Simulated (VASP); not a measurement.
# CdTe (F-43m) in VASP: settings compared

Aim: see how the results for CdTe move with the level of theory and the settings. Levels: B3LYP5, HF. Tasks: single point.

Everything below comes from runs of VASP 6.6.1. Logs are shortened: lines on timing, memory, paths and dates and some standing lists are left out, and cuts for length are marked.

### 1 The cell of the first run

It takes space group F-43m (No. 216, cubic). The conventional cell has a = 6.452 Å, b = 6.452 Å, c = 6.452 Å, α = 90.00°, β = 90.00°, γ = 90.00°. Within 3.7 Å of Te (site symmetry -43m) lie 4 Cd at 2.79 Å. Cd (site symmetry -43m) has 4 Te at 2.79 Å within 3.7 Å.

### 2 Single point, B3LYP5

POSCAR reads:

```
CdTe
1.0
    0.0000000000      3.2262257841      3.2262257841
    3.2262257841      0.0000000000      3.2262257841
    3.2262257841      3.2262257841      0.0000000000
Te Cd
1 1
Direct
    0.7500000000      0.7500000000      0.7500000000
    0.0000000000      0.0000000000      0.0000000000
```

INCAR.step1 reads:

```
SYSTEM = CdTe
PREC = Accurate
ENCUT = 520
EDIFF = 1E-5
ISMEAR = -1
SIGMA = 0.05
LREAL = .FALSE.
LASPH = .TRUE.
NELM = 100
ALGO = Normal
ISIF = 2
LWAVE = .TRUE.
GGA = PE
NBANDS = 16
```

INCAR.step2 reads:

```
SYSTEM = CdTe
PREC = Accurate
ENCUT = 520
EDIFF = 1E-6
ISMEAR = -1
SIGMA = 0.05
LREAL = .FALSE.
LASPH = .TRUE.
NELM = 100
ALGO = Normal
ISIF = 2
LWAVE = .FALSE.
LCHARG = .TRUE.
GGA = B5
LHFCALC = .TRUE.
AEXX = 0.2
AGGAX = 0.72
AGGAC = 0.81
ALDAC = 0.19
PRECFOCK = Normal
LELF = .TRUE.
LVHAR = .TRUE.
ISTART = 1
NBANDS = 16
```

KPOINTS reads:

```
Automatic mesh
0
G
  4 4 4
  0 0 0
```

Potentials or basis: VASP PAW PBE potentials, release 64 (Te, Cd).

Started as:

```console
$ cat potpaw_PBE.64/Te/POTCAR potpaw_PBE.64/Cd/POTCAR > POTCAR
$ cp INCAR.step1 INCAR
$ mpirun -np 1 vasp_std > vasp.out
$ cp INCAR.step2 INCAR
$ mpirun -np 1 vasp_std > vasp.out
```

OUTCAR:

```text
SYSTEM = CdTe
   PREC = Accurate
   ENCUT = 520
   EDIFF = 1E-6
   ISMEAR = -1
   LREAL = .FALSE.
   LASPH = .TRUE.
   NELM = 100
   ISIF = 2
   GGA = B5
   LHFCALC = .TRUE.
   AEXX = 0.2
   PRECFOCK = Normal
   ISTART = 1

 ion  position               nearest neighbor table
   1  0.750  0.750  0.750-   2 2.79   2 2.79   2 2.79   2 2.79
   2  0.000  0.000  0.000-   1 2.79   1 2.79   1 2.79   1 2.79

  LATTYP: Found a face centered cubic cell.
 ALAT       =     6.4524515682

  Lattice vectors:

 A1 = (   0.0000000000,   3.2262257841,   3.2262257841)
 A2 = (   3.2262257841,   0.0000000000,   3.2262257841)
 A3 = (   3.2262257841,   3.2262257841,   0.0000000000)

Analysis of symmetry for initial positions (statically):
=====================================================================
 Subroutine PRICEL returns:
 Original cell was already a primitive cell.

 Routine SETGRP: Setting up the symmetry group for a
 face centered cubic supercell.

 Subroutine GETGRP returns: Found 24 space group operations
 (whereof 24 operations were pure point group operations)
 out of a pool of 48 trial point group operations.

The static configuration has the point symmetry T_d .

Analysis of symmetry for dynamics (positions and initial velocities):
=====================================================================
 Subroutine PRICEL returns:
 Original cell was already a primitive cell.

 Routine SETGRP: Setting up the symmetry group for a
 face centered cubic supercell.

 Subroutine GETGRP returns: Found 24 space group operations
 (whereof 24 operations were pure point group operations)
 out of a pool of 48 trial point group operations.

The dynamic configuration has the point symmetry T_d .

 Subroutine INISYM returns: Found 24 space group operations
 (whereof 24 operations are pure point group operations),
 and found     1 'primitive' translations

----------------------------------------------------------------------------------------

                                     Primitive cell

  volume of cell :      67.1606

  direct lattice vectors                    reciprocal lattice vectors
     0.000000000  3.226225784  3.226225784    -0.154979854  0.154979854  0.154979854
     3.226225784  0.000000000  3.226225784     0.154979854 -0.154979854  0.154979854
     3.226225784  3.226225784  0.000000000     0.154979854  0.154979854 -0.154979854

  length of vectors
     4.562572259  4.562572259  4.562572259     0.268432981  0.268432981  0.268432981

  position of ions in fractional coordinates (direct lattice)
     0.750000000  0.750000000  0.750000000
     0.000000000  0.000000000  0.000000000

  ion indices of the primitive-cell ions
   primitive index   ion index
                 1           1
                 2           2

----------------------------------------------------------------------------------------

 KPOINTS: Automatic mesh

Automatic generation of k-mesh.
 Grid dimensions read from file:
 generate k-points for:    4    4    4

 Generating k-lattice:

  Cartesian coordinates                     Fractional coordinates (reciprocal lattice)
    -0.038744963  0.038744963  0.038744963     0.250000000  0.000000000  0.000000000
     0.038744963 -0.038744963  0.038744963     0.000000000  0.250000000  0.000000000
     0.038744963  0.038744963 -0.038744963     0.000000000  0.000000000  0.250000000

  Length of vectors
     0.067108245  0.067108245  0.067108245

  Shift w.r.t. Gamma in fractional coordinates (k-lattice)
     0.000000000  0.000000000  0.000000000

 Subroutine IBZKPT returns following result:
 ===========================================

 Found      8 irreducible k-points:

 Following reciprocal coordinates:
            Coordinates               Weight
  0.000000  0.000000  0.000000      1.000000
  0.250000  0.000000  0.000000      8.000000
  0.500000  0.000000  0.000000      4.000000
  0.250000  0.250000  0.000000      6.000000
  0.500000  0.250000  0.000000     24.000000
 -0.250000  0.250000  0.000000     12.000000
  0.500000  0.500000  0.000000      3.000000
 -0.250000  0.500000  0.250000      6.000000
   k-points           NKPTS =      8   k-points in BZ     NKDIM =     64   number of bands    NBANDS=     16
   number of dos      NEDOS =    301   number of ions     NIONS =      2
   total plane-waves  NPLWV =  46656
   dimension x,y,z NGX =    36 NGY =   36 NGZ =   36
   dimension x,y,z NGXF=    72 NGYF=   72 NGZF=   72
   ions per type =               1   1
   NGX,Y,Z   is equivalent  to a cutoff of  13.12, 13.12, 13.12 a.u.
   NGXF,Y,Z  is equivalent  to a cutoff of  26.23, 26.23, 26.23 a.u.
 SYSTEM =  CdTe
   PREC   = accura    normal or accurate (medium, high low for compatibility)
   ISTART =      1    job   : 0-new  1-cont  2-samecut
   ICHARG =      0    charge: 1-file 2-atom 10-const
   ISPIN  =      1    spin polarized calculation?
   LNONCOLLINEAR =      F non collinear calculations
   LSORBIT =      F    spin-orbit coupling
   LASPH  =      T    aspherical Exc in radial PAW
   ENCUT  =  520.0 eV  38.22 Ry    6.18 a.u.   8.48  8.48  8.48*2*pi/ulx,y,z
   NELM   =    100;   NELMIN=  2; NELMDL=  0     # of ELM steps
   EDIFF  = 0.1E-05   stopping-criterion for ELM
   LREAL  =      F    real-space projection
   EDIFFG = 0.1E-04   stopping-criterion for IOM
   NSW    =      0    number of steps for IOM
   IBRION =     -1    ionic relax: 0-MD 1-quasi-New 2-CG
   NFREE  =      0    steps in history (QN), initial steepest desc. (CG)
   ISIF   =      2    stress and relaxation
   ISYM   =      3    0-nonsym 1-usesym 2-fastsym
   POTIM  = 0.5000    time-step for ionic-motion
   TEBEG  =    0.0;   TEEND  =   0.0 temperature during run
   PSTRESS=    0.0 pullay stress
   NELECT =      18.0000    total number of electrons
   NUPDOWN=      -1.0000    fix difference up-down
   EMIN   =  10.00;   EMAX   =-10.00  energy-range for DOS
   EFERMI =   0.00;   METHOD = LEGACY
   ISMEAR =    -1;   SIGMA  =   0.05  broadening in eV -4-tet -1-fermi 0-gaus
   EFERMI_NEDOS =   21; number of points for ismear=-14 and -15
   IALGO  =     38    algorithm
   IMIX   =      1    mixing-type and parameters
     AMIX     =   0.40;   BMIX     =  1.00
     AMIX_MAG =   1.60;   BMIX_MAG =  1.00
  volume/ion in A,a.u.               =      33.58       226.61
  Fermi-wavevector in a.u.,A,eV,Ry     =   1.055506  1.994618 15.158169  1.114094
  Thomas-Fermi vector in A             =   2.190707
   LORBIT       =      0    0 simple, 1 ext, 2 COOP (PROOUT), +10 PAW based schemes
   GGA     = B5    functional components
   LHFCALC =     T    Hartree Fock is set to
   PRECFOCK=normal    Normal, Fast or Accurate (Low or Medium for compatibility)
   ENCUT4O =  -1.0   cutoff for four orbital integrals eV
   NKREDX  =     1    reduce k-point grid by
   NKREDY  =     1    reduce k-point grid by
   NKREDZ  =     1    reduce k-point grid by
   AEXX    =    0.2000 exact exchange contribution
   HFSCREEN=    0.0000 screening length (either q_TF or 0.3 A-1)
   HFSCREENC=   0.0000 screening length for correlation (either q_TF or 0.3 A-1)
   ENCUTFOCK=  -1.0 apply spherical cutoff to Coloumb kernel
   IVDW    =     0    specifies the selected vdW correction
   LEPSILON=     F    determine dielectric tensor
   LRPA    =     F    only Hartree local field effects (RPA)
 non-spin polarized calculation
  energy-cutoff  :      520.00
  volume of cell :       67.16
 maximum number of plane-waves:      1820
 NGX is ok and might be reduce to    36

 number of electron      17.9999994 magnetization

 Free energy of the ion-electron system (eV)
  ---------------------------------------------------
  ext. energy  EPLUGINS =         0.00000000
  ---------------------------------------------------
  free energy    TOTEN  =        -5.18648670 eV

  energy without entropy =       -5.18648670  energy(sigma->0) =       -5.18648670

 E-fermi :   3.0914     XC(G=0):  -6.7943

 val. band max:        2.1052851648   @ k =   0.0000   0.0000   0.0000
 cond. band min:       4.0228062542   @ k =   0.0000   0.0000   0.0000
 fundamental gap:      1.9175210894
 Fermi energy:         3.0913890009

 k-point     1 :       0.0000    0.0000    0.0000
  band No.  band energies     occupation
      1      -9.9970      2.00000
      2      -7.4013      2.00000
      3      -7.4013      2.00000
      4      -7.4013      2.00000
      5      -7.1318      2.00000
      6      -7.1318      2.00000
      7       2.1053      2.00000
      8       2.1053      2.00000
      9       2.1053      2.00000
     10       4.0228      0.00000
     11       7.9748      0.00000
     12       7.9749      0.00000
     13       7.9749      0.00000
     14      11.0843      0.00000
     15      12.9682      0.00000
     16      12.9682      0.00000

 k-point     2 :       0.2500    0.0000    0.0000
  band No.  band energies     occupation
      1      -9.7917      2.00000
      2      -7.3650      2.00000
      3      -7.3650      2.00000
      4      -7.1638      2.00000
      5      -7.1326      2.00000
      6      -7.1326      2.00000
      7      -0.8073      2.00000
      8       1.6410      2.00000
      9       1.6410      2.00000
     10       5.2773      0.00000
     11       8.5612      0.00000
     12       8.5612      0.00000
     13       8.8233      0.00000
     14      11.8550      0.00000
     15      11.9941      0.00000
     16      11.9941      0.00000

 k-point     3 :       0.5000    0.0000    0.0000
  band No.  band energies     occupation
      1      -9.6019      2.00000
      2      -7.3365      2.00000
      3      -7.3365      2.00000
      4      -7.1243      2.00000
      5      -7.1243      2.00000
      6      -6.6899      2.00000
      7      -2.7033      2.00000
      8       1.2592      2.00000
      9       1.2592      2.00000
     10       5.1023      0.00000
     11       8.5877      0.00000
     12       8.5877      0.00000
     13      10.5937      0.00000
     14      12.3364      0.00000
     15      14.0081      0.00000
     16      14.0081      0.00000

 k-point     4 :       0.2500    0.2500    0.0000
  band No.  band energies     occupation
      1      -9.7267      2.00000
      2      -7.3234      2.00000
      3      -7.3234      2.00000
      4      -7.2165      2.00000
      5      -7.1173      2.00000
      6      -7.0747      2.00000
      7      -0.7289      2.00000
      8       0.9283      2.00000
      9       0.9283      2.00000
     10       6.2852      0.00000
     11       6.6346      0.00000
     12       9.9844      0.00000
     13       9.9844      0.00000
     14      10.2844      0.00000
     15      13.5280      0.00000
     16      14.3921      0.00000

 k-point     5 :       0.5000    0.2500    0.0000
  band No.  band energies     occupation
      1      -9.5452      2.00000
      2      -7.3017      2.00000
      3      -7.2848      2.00000
      4      -7.1723      2.00000
      5      -7.1171      2.00000
      6      -6.6164      2.00000
      7      -2.3155      2.00000
      8      -0.1323      2.00000
      9       0.6061      2.00000
     10       6.2863      0.00000
     11       7.9245      0.00000
     12       9.6427      0.00000
     13      10.2605      0.00000
     14      12.6990      0.00000
     15      14.2165      0.00000
     16      14.7048      0.00000

 k-point     6 :      -0.2500    0.2500    0.0000
  band No.  band energies     occupation
      1      -9.6032      2.00000
      2      -7.3207      2.00000
      3      -7.3174      2.00000
      4      -7.1404      2.00000
      5      -7.1389      2.00000
      6      -6.7713      2.00000
      7      -1.9063      2.00000
      8      -0.2076      2.00000
      9       1.2303      2.00000
     10       6.5008      0.00000
     11       8.6466      0.00000
     12       9.1026      0.00000
     13       9.3107      0.00000
     14      11.5597      0.00000
     15      13.2006      0.00000
     16      14.8266      0.00000

 k-point     7 :       0.5000    0.5000    0.0000
  band No.  band energies     occupation
      1      -9.4888      2.00000
      2      -7.2370      2.00000
      3      -7.2370      2.00000
      4      -7.2317      2.00000
      5      -7.1027      2.00000
      6      -6.5065      2.00000
      7      -2.5780      2.00000
      8       0.0728      2.00000
      9       0.0728      2.00000
     10       5.8460      0.00000
     11       5.9835      0.00000
     12      12.5614      0.00000
     13      12.8526      0.00000
     14      12.8526      0.00000
     15      14.5016      0.00000
     16      15.2761      0.00000

 k-point     8 :      -0.2500    0.5000    0.2500
  band No.  band energies     occupation
      1      -9.4913      2.00000
      2      -7.2785      2.00000
      3      -7.2681      2.00000
      4      -7.1633      2.00000
      5      -7.1318      2.00000
      6      -6.4230      2.00000
      7      -2.4269      2.00000
      8      -0.4242      2.00000
      9      -0.2614      2.00000
     10       7.7363      0.00000
     11       8.0425      0.00000
     12       9.0044      0.00000
     13       9.7460      0.00000
     14      13.4112      0.00000
     15      14.8638      0.00000
     16      15.0151      0.00000

------------------------ aborting loop because EDIFF is reached ----------------------------------------

  FORCE on cell =-STRESS in cart. coord.  units (eV):
  Direction    XX          YY          ZZ          XY          YZ          ZX
  --------------------------------------------------------------------------------------
  -------------------------------------------------------------------------------------
  Total        2.0121457      2.0121457      2.0121457     -0.0000000      0.0000000     -0.0000000
  in kB       48.0016029     48.0016029     48.0016029     -0.0000000      0.0000000     -0.0000000
  external PRESSURE =      48.0016029 kB  Pullay stress =       0.0000000 kB

 VOLUME and BASIS-vectors are now :
 -----------------------------------------------------------------------------
  energy-cutoff  :      520.00
  volume of cell :       67.16
      direct lattice vectors                 reciprocal lattice vectors
     0.000000000  3.226225784  3.226225784    -0.154979854  0.154979854  0.154979854
     3.226225784  0.000000000  3.226225784     0.154979854 -0.154979854  0.154979854
     3.226225784  3.226225784  0.000000000     0.154979854  0.154979854 -0.154979854

 POSITION                                       TOTAL-FORCE (eV/Angst)
 -----------------------------------------------------------------------------------
      4.83934      4.83934      4.83934        -0.000000     -0.000000     -0.000000
      0.00000      0.00000      0.00000         0.000000      0.000000      0.000000
 -----------------------------------------------------------------------------------
    total drift:                               -0.000003     -0.000038     -0.000021

  FREE ENERGIE OF THE ION-ELECTRON SYSTEM (eV)
  ---------------------------------------------------
  free  energy   TOTEN  =        -5.1864866960 eV

  energy  without entropy=       -5.1864866955  energy(sigma->0) =       -5.18648670
```

Wall time 6.9 min (1 thread of Intel Xeon Platinum 8488C (Sapphire Rapids), shared host); peak memory 0.22 GiB.

Results:

- Free energy: -5.1865 eV
- Pressure: 4.8 GPa
- Band gap on the k mesh: 1.92 eV

Caveat: the k points lie up to 0.42 Å⁻¹ apart; the PAW data sets were made with another functional, which shifts forces and pressure a little; spin-orbit coupling is left out, which moves the levels of the heavy elements.

(Part 1 of 2 ends here.)
